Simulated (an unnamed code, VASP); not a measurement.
# One calculation of Ag, two programs

```
Ag
1.0
     0.00000    2.08317    2.08317
     2.08317    0.00000    2.08317
     2.08317    2.08317    0.00000
Ag
1
Cartesian
  0.0000 0.0000 0.0000
```

Change from the starting cell: volume scaled by 1.06, crystal datasets.

Alike in both runs: task electric field gradients; functional PBE; k mesh 15 × 15 × 15; occupations fermi-dirac, width 0.03 eV; no spin polarisation.

```csv
,VASP,unnamed code
version,VASP 6.6.1,unnamed code
potentials or method,"VASP PAW PBE potentials, release 64 (Ag), cutoff 400 eV","all-electron PAW with datasets made for the crystal, scalar-relativistic"
```

|  | VASP | unnamed code | unnamed code less VASP |
| --- | --- | --- | --- |
| pressure (GPa) | -1.7 | -1.3 | +0.40 |

The unnamed code ran all-electron here, and VASP with PAW potentials.
